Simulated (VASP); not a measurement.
Here is a VASP 6.6.1 calculation.

INCAR

```
SYSTEM = Rh2O
PREC = Accurate
ENCUT = 700
EDIFF = 1E-6
ISMEAR = 0
SIGMA = 0.1
LREAL = .False.
LASPH = .True.
NELM = 200
ALGO = Normal
ISIF = 2
LWAVE = .False.
LCHARG = .False.
ISPIN = 2
MAGMOM = 1 1 1 1 0 0
LORBIT = 11
LMAXMIX = 4
GGA = PE
NBANDS = 53
GGA_COMPAT = .False.
```

Contents of KPOINTS:

```
regular mesh
0
Gamma
  6 6 2
  0 0 0
```

POSCAR

```
Rh2O
1.0
    2.6459066317      0.0000000000      0.0000000000
   -1.3229533158      2.2914223591      0.0000000000
    0.0000000000      0.0000000000     10.2914917917
Rh O
4 2
Direct
    0.3333333333      0.6666666667      0.6275000000
    0.6666666667      0.3333333333      0.1275000000
    0.3333333333      0.6666666667      0.8725000000
    0.6666666667      0.3333333333      0.3725000000
    0.3333333333      0.6666666667      0.2500000000
    0.6666666667      0.3333333333      0.7500000000
```

Potentials or basis: VASP PAW PBE potentials, release 64 (Rh_sv_GW, O).

Run with:

```console
$ cat potpaw_PBE.64/Rh_sv_GW/POTCAR potpaw_PBE.64/O/POTCAR > POTCAR
$ mpirun -np 1 vasp_std > vasp.out
```

Predict the pressure.

79.8 GPa.

What does it give for the band gap on the k mesh?

Zero (filled and empty bands overlap).

What does it give for the largest force?

7.055 eV/Å.

Stress tensor (GPa, compression positive):
```
82.64  0.00  0.00
 0.00 82.64  0.00
 0.00  0.00 74.08
```

Caveat: the k points lie up to 0.46 Å⁻¹ apart, too coarse for converged energies and pressures of a metal; forces of over 1 eV/Å act on the atoms, so gaps and moduli don't describe the material at rest.

The PBE single point behind this (6 atoms in its input) took 3.9 min of wall time on one MPI rank of Intel Xeon Platinum 8259CL (Skylake/Cascade Lake). The host was shared with other jobs, which can slow a run.
